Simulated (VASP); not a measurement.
# BaS (F-43m) in VASP: elastic constants with PBEsol

Aim: the elastic constants of BaS with PBEsol.

Program: VASP 6.6.1. These are calculated values, not measurements. Logs are shortened: lines on timing, memory, paths and dates and some standing lists are left out, and cuts for length are marked.

### 1 The cell of the first run

The structure is cubic, space group F-43m (No. 216). The conventional cell has a = 6.937 Å, b = 6.937 Å, c = 6.937 Å, α = 90.00°, β = 90.00°, γ = 90.00°. Within 4.0 Å of Ba (site symmetry -43m) lie 4 S at 3.00 Å. Within 4.0 Å of S (site symmetry -43m) lie 4 Ba at 3.00 Å.

### 2 Elastic constants, PBEsol

INCAR reads:

```
SYSTEM = BaS
ALGO = Normal ; EDIFF = 1E-8
ENCUT = 600 ; GGA = PS
IBRION = 6 ; ISIF = 3
ISMEAR = 0 ; LASPH = .True.
LCHARG = .True. ; LREAL = .False.
LWAVE = .False. ; NELM = 80
NFREE = 2 ; NSW = 1
POTIM = 0.015 ; PREC = Accurate
SIGMA = 0.01
```

KPOINTS reads:

```
k-points
0
Gamma
  6 6 6
  0 0 0
```

POSCAR reads:

```
BaS
1.0
    0.0000000000      3.4685000000      3.4685000000
    3.4685000000      0.0000000000      3.4685000000
    3.4685000000      3.4685000000      0.0000000000
Ba S
1 1
Direct
    0.0000000000      0.0000000000      0.0000000000
    0.2500000000      0.2500000000      0.2500000000
```

Potentials or basis: VASP PAW PBE potentials, release 64 (Ba_sv, S).

The run is started by

```bash
$ cat potpaw_PBE.64/Ba_sv/POTCAR potpaw_PBE.64/S/POTCAR > POTCAR
$ mpirun -np 1 vasp_std > vasp.out
```

OUTCAR:

```text
SYSTEM = BaS
   EDIFF = 1E-8
   ENCUT = 600
   GGA = PS
   IBRION = 6
   ISIF = 3
   ISMEAR = 0
   LASPH = .True.
   LREAL = .False.
   NELM = 80
   NFREE = 2
   NSW = 1
   POTIM = 0.015
   PREC = Accurate

 ion  position               nearest neighbor table
   1  0.000  0.000  0.000-   2 3.00   2 3.00   2 3.00   2 3.00
   2  0.250  0.250  0.250-   1 3.00   1 3.00   1 3.00   1 3.00

  LATTYP: Found a face centered cubic cell.
 ALAT       =     6.9370000000

  Lattice vectors:

 A1 = (   0.0000000000,   3.4685000000,   3.4685000000)
 A2 = (   3.4685000000,   0.0000000000,   3.4685000000)
 A3 = (   3.4685000000,   3.4685000000,   0.0000000000)

Analysis of symmetry for initial positions (statically):
=====================================================================
 Subroutine PRICEL returns:
 Original cell was already a primitive cell.

 Routine SETGRP: Setting up the symmetry group for a
 face centered cubic supercell.

 Subroutine GETGRP returns: Found 24 space group operations
 (whereof 24 operations were pure point group operations)
 out of a pool of 48 trial point group operations.

The static configuration has the point symmetry T_d .

Analysis of symmetry for dynamics (positions and initial velocities):
=====================================================================
 Subroutine PRICEL returns:
 Original cell was already a primitive cell.

 Routine SETGRP: Setting up the symmetry group for a
 face centered cubic supercell.

 Subroutine GETGRP returns: Found 24 space group operations
 (whereof 24 operations were pure point group operations)
 out of a pool of 48 trial point group operations.

The dynamic configuration has the point symmetry T_d .

 Subroutine INISYM returns: Found 24 space group operations
 (whereof 24 operations are pure point group operations),
 and found     1 'primitive' translations

----------------------------------------------------------------------------------------

                                     Primitive cell

  volume of cell :      83.4555

  direct lattice vectors                    reciprocal lattice vectors
     0.000000000  3.468500000  3.468500000    -0.144154534  0.144154534  0.144154534
     3.468500000  0.000000000  3.468500000     0.144154534 -0.144154534  0.144154534
     3.468500000  3.468500000  0.000000000     0.144154534  0.144154534 -0.144154534

  length of vectors
     4.905199741  4.905199741  4.905199741     0.249682976  0.249682976  0.249682976

  position of ions in fractional coordinates (direct lattice)
     0.000000000  0.000000000  0.000000000
     0.250000000  0.250000000  0.250000000

  ion indices of the primitive-cell ions
   primitive index   ion index
                 1           1
                 2           2

----------------------------------------------------------------------------------------

 KPOINTS: k-points

Automatic generation of k-mesh.
 Grid dimensions read from file:
 generate k-points for:    6    6    6

 Generating k-lattice:

  Cartesian coordinates                     Fractional coordinates (reciprocal lattice)
    -0.024025756  0.024025756  0.024025756     0.166666667  0.000000000  0.000000000
     0.024025756 -0.024025756  0.024025756     0.000000000  0.166666667  0.000000000
     0.024025756  0.024025756 -0.024025756     0.000000000  0.000000000  0.166666667

  Length of vectors
     0.041613829  0.041613829  0.041613829

[... 209 lines left out ...]
      2     -11.1260      2.00000
      3     -11.1255      2.00000
      4     -11.1255      2.00000
      5     -10.0143      2.00000
      6      -0.8316      2.00000
      7      -0.8316      2.00000
      8      -0.8243      2.00000
      9       2.6744      0.00000
     10       4.9801      0.00000
     11       5.0968      0.00000
     12       7.0605      0.00000
[... 331 lines left out ...]
 k-point    24 :       0.5000    0.0000    0.3333
  band No.  band energies     occupation
      1     -25.9157      2.00000
      2     -11.9989      2.00000
      3     -11.2739      2.00000
      4     -11.2306      2.00000
      5      -8.9973      2.00000
      6      -1.1169      2.00000
      7      -0.1888      2.00000
      8      -0.1556      2.00000
      9       3.3665      0.00000
     10       4.5470      0.00000
     11       5.8039      0.00000
     12       6.8028      0.00000

 [... further k-points ...]

[... ionic steps 4 to 14 ...]

--------------------------------------- Ionic step       15  -------------------------------------------

 number of electron      15.9999999 magnetization

------------------------ aborting loop because EDIFF is reached ----------------------------------------
[... 67 lines left out ...]
--------------------------------------- Ionic step       17  -------------------------------------------

 number of electron      15.9999999 magnetization

 Free energy of the ion-electron system (eV)
  ---------------------------------------------------
  ext. energy  EPLUGINS =         0.00000000
  ---------------------------------------------------
  free energy    TOTEN  =       -10.15672249 eV

  energy without entropy =      -10.15672249  energy(sigma->0) =      -10.15672249

 E-fermi :  -0.0404     XC(G=0):  -7.5189

 val. band max:       -0.0969928079   @ k =  -0.3333   0.5000   0.1667
 cond. band min:       2.5900802422   @ k =   0.0000   0.0000   0.0000
 fundamental gap:      2.6870730501
 Fermi energy:        -0.0404417159

 k-point     1 :       0.0000    0.0000    0.0000
  band No.  band energies     occupation
      1     -26.0460      2.00000
      2     -11.2282      2.00000
      3     -11.2267      2.00000
      4     -11.2251      2.00000
      5     -10.0550      2.00000
      6      -0.8690      2.00000
      7      -0.8655      2.00000
      8      -0.8614      2.00000
      9       2.5901      0.00000
     10       4.9570      0.00000
     11       4.9572      0.00000
     12       6.9698      0.00000
[... 331 lines left out ...]
 k-point    24 :       0.0000    0.5000    0.1667
  band No.  band energies     occupation
      1     -26.0256      2.00000
      2     -11.9873      2.00000
      3     -11.3341      2.00000
      4     -11.2939      2.00000
      5      -9.2172      2.00000
      6      -0.8504      2.00000
      7      -0.5246      2.00000
      8      -0.4636      2.00000
      9       3.8682      0.00000
     10       4.6218      0.00000
     11       5.2784      0.00000
     12       6.1133      0.00000

 [... further k-points ...]

------------------------ aborting loop because EDIFF is reached ----------------------------------------

  FORCE on cell =-STRESS in cart. coord.  units (eV):
  Direction    XX          YY          ZZ          XY          YZ          ZX
  --------------------------------------------------------------------------------------
  -------------------------------------------------------------------------------------
  Total        0.2733944      0.2749282      0.2749282      0.0000000      0.0859930      0.0000000
  in kB        5.2486190      5.2780651      5.2780651      0.0000000      1.6508913      0.0000000
  external PRESSURE =       5.2682497 kB  Pullay stress =       0.0000000 kB
[... 17 lines left out ...]
  FREE ENERGIE OF THE ION-ELECTRON SYSTEM (eV)
  ---------------------------------------------------
  free  energy   TOTEN  =       -10.1567224882 eV

  energy  without entropy=      -10.1567224882  energy(sigma->0) =      -10.15672249

 INTERNAL STRAIN TENSORS FROM STRAINED CELLS
 ============================================

 INTERNAL STRAIN TENSOR FOR ION    1 for displacements in x,y,z  (eV/Angst):
          X           Y           Z          XY          YZ          ZX
  --------------------------------------------------------------------------------
  x     0.00000     0.00000     0.00000     0.00000     5.72961     0.00000
  y     0.00000     0.00000     0.00000    -0.00000     0.00000     5.73000
  z     0.00000     0.00000    -0.00000     5.72980     0.00000    -0.00000

 INTERNAL STRAIN TENSORS FROM DISPLACED ATOMS
 ============================================

 INTERNAL STRAIN TENSOR FOR ION    1 for displacements in x,y,z  (eV/Angst):
          X           Y           Z          XY          YZ          ZX
  --------------------------------------------------------------------------------
  x     0.00000     0.00000     0.00000     0.00000     5.73126     0.00000
  y     0.00000     0.00000     0.00000     0.00000     0.00000     5.73126
  z     0.00000     0.00000     0.00000     5.73126     0.00000     0.00000

 INTERNAL STRAIN TENSOR FOR ION    2 for displacements in x,y,z  (eV/Angst):
          X           Y           Z          XY          YZ          ZX
  --------------------------------------------------------------------------------
  x     0.00000     0.00000     0.00000     0.00000    -5.73549     0.00000
  y    -0.00000     0.00000    -0.00000     0.00000     0.00000    -5.73549
  z     0.00000     0.00000     0.00000    -5.73549     0.00000     0.00000

 Eigenvectors and eigenvalues of the dynamical matrix
 ----------------------------------------------------

   1 f  =    6.038715 THz    37.942364 2PiTHz  201.429842 cm-1    24.974106 meV
             X         Y         Z           dx          dy          dz
      0.000000  0.000000  0.000000     0.000000   -0.435010   -0.000000
      1.734250  1.734250  1.734250    -0.000000    0.900426    0.000000
[... 21 lines left out ...]
   6 f/i=    0.000509 THz     0.003199 2PiTHz    0.016983 cm-1     0.002106 meV
             X         Y         Z           dx          dy          dz
      0.000000  0.000000  0.000000     0.723070    0.487911   -0.223336
      1.734250  1.734250  1.734250     0.349326    0.235717   -0.107897

--------------------------------------------------------------------------------------------------------

 ELASTIC MODULI CONTR FROM IONIC RELAXATION (kBar)
 Direction    XX          YY          ZZ          XY          YZ          ZX
 --------------------------------------------------------------------------------
 XX          -0.0000     -0.0000     -0.0000      0.0000      0.0000     -0.0000
 YY          -0.0000     -0.0000     -0.0000      0.0000      0.0000      0.0000
 ZZ          -0.0000     -0.0000     -0.0000      0.0000      0.0000     -0.0000
 XY           0.0000      0.0000      0.0000   -162.7202      0.0000      0.0000
 YZ           0.0000      0.0000      0.0000      0.0000   -162.7202      0.0000
 ZX          -0.0000      0.0000     -0.0000      0.0000      0.0000   -162.7202
 --------------------------------------------------------------------------------

 TOTAL ELASTIC MODULI (kBar)
 Direction    XX          YY          ZZ          XY          YZ          ZX
 --------------------------------------------------------------------------------
 XX         326.5477    306.7069    306.7069      0.0000      0.0000     -0.0000
 YY         306.7069    326.5477    306.7069      0.0000      0.0000      0.0000
 ZZ         306.7069    306.7069    326.5477      0.0000      0.0000     -0.0000
 XY           0.0000      0.0000      0.0000     64.2297     -0.0000      0.0000
 YZ           0.0000      0.0000      0.0000     -0.0000     64.2297      0.0000
 ZX          -0.0000      0.0000     -0.0000      0.0000      0.0000     64.2297
 --------------------------------------------------------------------------------
```

It took 28 min on 1 thread of Oxide Virtual Turin-like, shared host; peak memory 0.31 GiB.

What came out:

| Item | Value |
| --- | --- |
| Elastic constants C11, C12, C44 | 33, 31, 6 GPa |
| Voigt bulk modulus | 32 GPa |
| Highest phonon frequency at Γ, LO-TO splitting left out | 201 cm⁻¹ |

Phonon frequencies in cm⁻¹ (negative: imaginary):
```
              q point        frequencies
(0.000, 0.000, 0.000)  0 0 0 201 201 201
```

Elastic tensor in Voigt notation (GPa, in the Cartesian axes of the cell as first typed):
```
33 31 31  0  0  0
31 33 31  0  0  0
31 31 33  0  0  0
 0  0  0  6  0  0
 0  0  0  0  6  0
 0  0  0  0  0  6
```

Clamped-ion elastic tensor (GPa):
```
33 31 31  0  0  0
31 33 31  0  0  0
31 31 33  0  0  0
 0  0  0 23  0  0
 0  0  0  0 23  0
 0  0  0  0  0 23
```

Note on the elastic constants: the cell is under a pressure of 0.52 GPa, the mean of the first three numbers on the first "in kB" line of OUTCAR. That line isn't among those quoted here. By convention, VASP's IBRION = 6 tables give the curvature of the energy in logarithmic strain, while the moduli and stability follow from the slopes of stress against strain. In a stressed cell the two differ by the pressure in the nine constants of the upper-left block (C11, C12, …, C33). So 0.52 GPa was added to those nine, and the others, such as C44, are unchanged. The table in the OUTCAR excerpt is as VASP printed it.

Caveat: the PAW data sets were made with another functional, which shifts forces and pressure a little; spin-orbit coupling is left out, which moves the levels of the heavy elements.
